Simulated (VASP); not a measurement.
# Sb5S2 (Immm) in VASP: single point with PBE

Aim: the single point of Sb5S2 with PBE.

Everything below comes from runs of VASP 6.6.1. Logs are shortened: lines on timing, memory, paths and dates and some standing lists are left out, and cuts for length are marked.

## Step 1: The cell of the first run

Symmetry: Immm, No. 71, orthorhombic system. Conventional cell: a = 5.133 Å, b = 9.225 Å, c = 10.232 Å, α = 90.00°, β = 90.00°, γ = 90.00°. Sb (site symmetry m2m) has 4 Sb at 2.92 to 3.13 Å and 2 S at 3.01 Å within 3.8 Å. Sb (site symmetry mm2) has 3 S at 2.65 to 3.56 Å and 4 Sb at 2.92 to 3.69 Å within 3.7 Å. Sb (site symmetry mmm) has 2 S at 2.57 Å and 2 Sb at 3.05 Å within 3.4 Å. Within 3.4 Å of S (site symmetry mmm) lie 4 Sb at 2.57 to 2.65 Å. Within 4.0 Å of S (site symmetry mmm) lie 8 Sb at 3.01 to 3.56 Å.

The cell was generated, and may not be a known phase.

## Step 2: Single point, PBE

File INCAR:

```
ALGO = Normal
EDIFF = 1E-6
ENCUT = 500
GGA = PE
GGA_COMPAT = F
ISIF = 2
ISMEAR = 0
LASPH = T
LCHARG = T
LELF = T
LREAL = F
LVHAR = T
LWAVE = F
NBANDS = 28
NELM = 120
PREC = Accurate
SIGMA = 0.2
```

File KPOINTS:

```
k-points
0
Gamma
  3 3 3
```

File POSCAR:

```
Sb5S2
1.0
   -2.5662517650      5.1159859143      4.6123106757
    2.5662517650     -5.1159859143      4.6123106757
    2.5662517650      5.1159859143     -4.6123106757
Sb S
5 2
Direct
    0.6697196648      0.6697196648      0.0000000000
    0.3302803352      0.3302803352      0.0000000000
    0.2593696998      0.5000000000      0.7593696998
    0.7406303002      0.5000000000      0.2406303002
    0.0000000000      0.0000000000      0.0000000000
    0.0000000000      0.5000000000      0.5000000000
    0.5000000000      0.0000000000      0.5000000000
```

Potentials or basis: VASP PAW PBE potentials, release 64 (Sb, S).

Run with:

```console
$ cat potpaw_PBE.64/Sb/POTCAR potpaw_PBE.64/S/POTCAR > POTCAR
$ mpirun -np 1 vasp_std > vasp.out
```

OUTCAR:

```text
EDIFF = 1E-6
   ENCUT = 500
   GGA = PE
   ISIF = 2
   ISMEAR = 0
   LASPH = T
   LREAL = F
   NELM = 120
   PREC = Accurate

 ion  position               nearest neighbor table
   1  0.670  0.670  0.000-   3 2.92   4 2.92   7 3.01   7 3.01   5 3.05   2 3.13
   2  0.330  0.330  0.000-   3 2.92   4 2.92   7 3.01   7 3.01   5 3.05   1 3.13
   3  0.259  0.500  0.759-   6 2.65   2 2.92   1 2.92   5 3.69   5 3.69
   4  0.741  0.500  0.241-   6 2.65   2 2.92   1 2.92   5 3.69   5 3.69
   5  0.000  0.000  0.000-   6 2.57   6 2.57   1 3.05   2 3.05   3 3.69   3 3.69   4 3.69   4 3.69

   6  0.000  0.500  0.500-   5 2.57   5 2.57   3 2.65   4 2.65
   7  0.500  0.000  0.500-   1 3.01   2 3.01   1 3.01   2 3.01

  LATTYP: Found a body centered orthorhombic cell.
 ALAT       =     5.1325035300
 B/A-ratio  =     1.7972946921
 C/A-ratio  =     1.9935635249

  Lattice vectors:

 A1 = (   2.5662517650,  -5.1159859143,  -4.6123106757)
 A2 = (  -2.5662517650,  -5.1159859143,   4.6123106757)
 A3 = (  -2.5662517650,   5.1159859143,  -4.6123106757)

Analysis of symmetry for initial positions (statically):
=====================================================================
 Subroutine PRICEL returns:
 Original cell was already a primitive cell.

 Routine SETGRP: Setting up the symmetry group for a
 body centered orthorhombic supercell.

 Subroutine GETGRP returns: Found  8 space group operations
 (whereof  8 operations were pure point group operations)
 out of a pool of  8 trial point group operations.

The static configuration has the point symmetry D_2h.

Analysis of symmetry for dynamics (positions and initial velocities):
=====================================================================
 Subroutine PRICEL returns:
 Original cell was already a primitive cell.

 Routine SETGRP: Setting up the symmetry group for a
 body centered orthorhombic supercell.

 Subroutine GETGRP returns: Found  8 space group operations
 (whereof  8 operations were pure point group operations)
 out of a pool of  8 trial point group operations.

The dynamic configuration has the point symmetry D_2h.

 Subroutine INISYM returns: Found  8 space group operations
 (whereof  8 operations are pure point group operations),
 and found     1 'primitive' translations

----------------------------------------------------------------------------------------

                                     Primitive cell

  volume of cell :     242.2184

  direct lattice vectors                    reciprocal lattice vectors
    -2.566251765  5.115985914  4.612310676     0.000000000  0.097732873  0.108405534
     2.566251765 -5.115985914  4.612310676     0.194836690  0.000000000  0.108405534
     2.566251765  5.115985914 -4.612310676     0.194836690  0.097732873  0.000000000

  length of vectors
     7.350671382  7.350671382  7.350671382     0.145957097  0.222964337  0.217974884

  position of ions in fractional coordinates (direct lattice)
     0.669719665  0.669719665  0.000000000
     0.330280335  0.330280335  0.000000000
     0.259369700  0.500000000  0.759369700
     0.740630300  0.500000000  0.240630300
     0.000000000  0.000000000  0.000000000
     0.000000000  0.500000000  0.500000000
     0.500000000  0.000000000  0.500000000

  ion indices of the primitive-cell ions
   primitive index   ion index
                 1           1
                 2           2
                 3           3
                 4           4
                 5           5
                 6           6
                 7           7

----------------------------------------------------------------------------------------

 KPOINTS: k-points

Automatic generation of k-mesh.
 Grid dimensions read from file:
 generate k-points for:    3    3    3

 Generating k-lattice:

  Cartesian coordinates                     Fractional coordinates (reciprocal lattice)
     0.000000000  0.032577624  0.036135178     0.333333333  0.000000000 -0.000000000
     0.064945563  0.000000000  0.036135178     0.000000000  0.333333333 -0.000000000
     0.064945563  0.032577624  0.000000000     0.000000000  0.000000000  0.333333333

  Length of vectors
     0.048652366  0.074321446  0.072658295

  Shift w.r.t. Gamma in fractional coordinates (k-lattice)
     0.000000000  0.000000000  0.000000000

 Subroutine IBZKPT returns following result:
 ===========================================

 Found      8 irreducible k-points:

 Following reciprocal coordinates:
            Coordinates               Weight
  0.000000  0.000000  0.000000      1.000000
  0.333333  0.000000 -0.000000      4.000000
  0.000000  0.333333 -0.000000      4.000000
  0.333333  0.333333 -0.000000      8.000000
 -0.333333  0.333333 -0.000000      4.000000
 -0.333333  0.333333  0.333333      2.000000
  0.333333 -0.333333  0.333333      2.000000
 -0.333333 -0.333333  0.333333      2.000000
   k-points           NKPTS =      8   k-points in BZ     NKDIM =      8   number of bands    NBANDS=     28
   number of dos      NEDOS =    301   number of ions     NIONS =      7
   total plane-waves  NPLWV = 157464
   dimension x,y,z NGX =    54 NGY =   54 NGZ =   54
   dimension x,y,z NGXF=   108 NGYF=  108 NGZF=  108
   ions per type =               5   2
   NGX,Y,Z   is equivalent  to a cutoff of  12.21, 12.21, 12.21 a.u.
   NGXF,Y,Z  is equivalent  to a cutoff of  24.43, 24.43, 24.43 a.u.
 SYSTEM =  unknown system
   PREC   = accura    normal or accurate (medium, high low for compatibility)
   ISTART =      0    job   : 0-new  1-cont  2-samecut
   ICHARG =      2    charge: 1-file 2-atom 10-const
   ISPIN  =      1    spin polarized calculation?
   LNONCOLLINEAR =      F non collinear calculations
   LSORBIT =      F    spin-orbit coupling
   LASPH  =      T    aspherical Exc in radial PAW
   ENCUT  =  500.0 eV  36.75 Ry    6.06 a.u.  13.40 13.40 13.40*2*pi/ulx,y,z
   NELM   =    120;   NELMIN=  2; NELMDL= -5     # of ELM steps
   EDIFF  = 0.1E-05   stopping-criterion for ELM
   LREAL  =      F    real-space projection
[... 7 lines left out ...]
   TEBEG  =    0.0;   TEEND  =   0.0 temperature during run
   PSTRESS=    0.0 pullay stress
   NELECT =      37.0000    total number of electrons
   NUPDOWN=      -1.0000    fix difference up-down
   EMIN   =  10.00;   EMAX   =-10.00  energy-range for DOS
   EFERMI =   0.00;   METHOD = LEGACY
   ISMEAR =     0;   SIGMA  =   0.20  broadening in eV -4-tet -1-fermi 0-gaus
   EFERMI_NEDOS =   21; number of points for ismear=-14 and -15
   IALGO  =     38    algorithm
   IMIX   =      4    mixing-type and parameters
     AMIX     =   0.40;   BMIX     =  1.00
     AMIX_MAG =   1.60;   BMIX_MAG =  1.00
  volume/ion in A,a.u.               =      34.60       233.51
  Fermi-wavevector in a.u.,A,eV,Ry     =   0.875131  1.653758 10.420078  0.765854
  Thomas-Fermi vector in A             =   1.994759
   LORBIT       =      0    0 simple, 1 ext, 2 COOP (PROOUT), +10 PAW based schemes
   GGA     = PE    functional components
   LHFCALC =     F    Hartree Fock is set to
   AEXX    =    0.0000 exact exchange contribution
   IVDW    =     0    specifies the selected vdW correction
   LEPSILON=     F    determine dielectric tensor
   LRPA    =     F    only Hartree local field effects (RPA)
 non-spin polarized calculation
 Gauss-broadening in eV      SIGMA  =   0.20
  energy-cutoff  :      500.00
  volume of cell :      242.22
 maximum number of plane-waves:      6159
 NGX is ok and might be reduce to    54

 number of electron      36.9999997 magnetization

 Free energy of the ion-electron system (eV)
  ---------------------------------------------------
  ext. energy  EPLUGINS =         0.00000000
  ---------------------------------------------------
  free energy    TOTEN  =       -25.85735515 eV

  energy without entropy =      -25.76314303  energy(sigma->0) =      -25.81024909

 E-fermi :   4.1918     XC(G=0):  -8.3024

 val. band max:        4.1802653707   @ k =   0.0000   0.3333  -0.0000
 cond. band min:       4.2769494430   @ k =   0.3333  -0.3333   0.3333
 fundamental gap:      0.0966840722
 Fermi energy:         4.1917831292

 k-point     1 :       0.0000    0.0000    0.0000
  band No.  band energies     occupation
      1      -9.9004      2.00000
      2      -8.6435      2.00000
      3      -5.7843      2.00000
      4      -5.3502      2.00000
      5      -4.7128      2.00000
      6      -4.1330      2.00000
[... 20 lines left out ...]
     27       8.7155      0.00000
     28       9.3945      0.00000

 k-point     2 :       0.3333    0.0000   -0.0000
  band No.  band energies     occupation
      1      -9.8703      2.00000
      2      -8.6892      2.00000
      3      -5.9392      2.00000
      4      -4.9960      2.00000
      5      -4.9151      2.00000
      6      -3.8790      2.00000
[... 20 lines left out ...]
     27       8.6185      0.00000
     28       9.4949      0.00000

 k-point     3 :       0.0000    0.3333   -0.0000
  band No.  band energies     occupation
      1      -9.6457      2.00000
      2      -8.2624      2.00000
      3      -6.6589      2.00000
      4      -5.8713      2.00000
      5      -5.3145      2.00000
      6      -4.0556      2.00000
[... 20 lines left out ...]
     27       7.4035      0.00000
     28       7.9010      0.00000

 k-point     4 :       0.3333    0.3333   -0.0000
  band No.  band energies     occupation
      1      -9.6295      2.00000
      2      -8.2801      2.00000
      3      -6.7690      2.00000
      4      -5.8554      2.00000
      5      -4.9239      2.00000
      6      -4.0855      2.00000
[... 20 lines left out ...]
     27       7.6753      0.00000
     28       8.4139      0.00000

 k-point     5 :      -0.3333    0.3333   -0.0000
  band No.  band energies     occupation
      1      -9.6428      2.00000
      2      -8.2741      2.00000
      3      -6.7989      2.00000
      4      -5.5549      2.00000
      5      -4.8654      2.00000
      6      -4.6226      2.00000
[... 20 lines left out ...]
     27       8.5717      0.00000
     28       9.0039      0.00000

 k-point     6 :      -0.3333    0.3333    0.3333
  band No.  band energies     occupation
      1      -9.6244      2.00000
      2      -8.2727      2.00000
      3      -6.7978      2.00000
      4      -5.4350      2.00000
      5      -5.3743      2.00000
      6      -4.6663      2.00000
[... 20 lines left out ...]
     27       7.4946      0.00000
     28       8.5163      0.00000

 k-point     7 :       0.3333   -0.3333    0.3333
  band No.  band energies     occupation
      1      -9.8545      2.00000
      2      -8.6961      2.00000
      3      -5.9761      2.00000
      4      -5.0694      2.00000
      5      -4.7931      2.00000
      6      -4.0531      2.00000
[... 20 lines left out ...]
     27       9.0264      0.00000
     28       9.4420      0.00000

 k-point     8 :      -0.3333   -0.3333    0.3333
  band No.  band energies     occupation
      1      -9.8556      2.00000
      2      -8.6874      2.00000
      3      -5.8274      2.00000
      4      -5.4647      2.00000
      5      -4.9900      2.00000
      6      -3.4036      2.00000
[... 20 lines left out ...]
     27       7.6567      0.00000
     28       9.0925      0.00000

------------------------ aborting loop because EDIFF is reached ----------------------------------------

  FORCE on cell =-STRESS in cart. coord.  units (eV):
  Direction    XX          YY          ZZ          XY          YZ          ZX
  --------------------------------------------------------------------------------------
  -------------------------------------------------------------------------------------
  Total       -0.0316659      0.3735212      0.0558255      0.0000000      0.0000000      0.0000000
  in kB       -0.2094570      2.4706926      0.3692634      0.0000000      0.0000000      0.0000000
  external PRESSURE =       0.8768330 kB  Pullay stress =       0.0000000 kB

 VOLUME and BASIS-vectors are now :
 -----------------------------------------------------------------------------
  energy-cutoff  :      500.00
  volume of cell :      242.22
      direct lattice vectors                 reciprocal lattice vectors
    -2.566251765  5.115985914  4.612310676     0.000000000  0.097732873  0.108405534
     2.566251765 -5.115985914  4.612310676     0.194836690  0.000000000  0.108405534
     2.566251765  5.115985914 -4.612310676     0.194836690  0.097732873  0.000000000

 POSITION                                       TOTAL-FORCE (eV/Angst)
 -----------------------------------------------------------------------------------
      0.00000      0.00000      6.17791        -0.000000     -0.000000      0.004891
      0.00000      0.00000      3.04671         0.000000     -0.000000     -0.004891
      2.56625      2.65386      0.00000         0.000000      0.009976      0.000000
     -0.00000      2.46212      4.61231         0.000000     -0.009976      0.000000
      0.00000      0.00000      0.00000         0.000000     -0.000000      0.000000
      2.56625      0.00000      0.00000         0.000000     -0.000000      0.000000
      0.00000      5.11599      0.00000         0.000000     -0.000000     -0.000000
 -----------------------------------------------------------------------------------
    total drift:                               -0.000000      0.000000     -0.000000

  FREE ENERGIE OF THE ION-ELECTRON SYSTEM (eV)
  ---------------------------------------------------
  free  energy   TOTEN  =       -25.8573551478 eV

  energy  without entropy=      -25.7631430310  energy(sigma->0) =      -25.81024909
```

Wall time 86 s (1 thread of Intel Xeon (Emerald Rapids), shared host); peak memory 0.38 GiB.

Results:

```
Free energy            : -25.8574 eV
Pressure               : 0.1 GPa
Largest force          : 0.010 eV/Å
Band gap on the k mesh : zero (an odd number of electrons rules out a gap without spin polarisation)
```

Forces on the atoms (eV/Å):
```
Sb   0.000  0.000  0.005
Sb   0.000  0.000 -0.005
Sb   0.000  0.010  0.000
Sb   0.000 -0.010  0.000
Sb   0.000  0.000  0.000
S    0.000  0.000  0.000
S    0.000  0.000  0.000
```

Caveat: the k points lie up to 0.46 Å⁻¹ apart, too coarse for converged energies and pressures of a metal; spin-orbit coupling is left out, which moves the levels of the heavy elements; an odd number of electrons without spin polarisation forces a metal; a magnetic or distorted state may lie lower.

The gap in the log of VASP goes by the Fermi energy; the results here count the filled bands.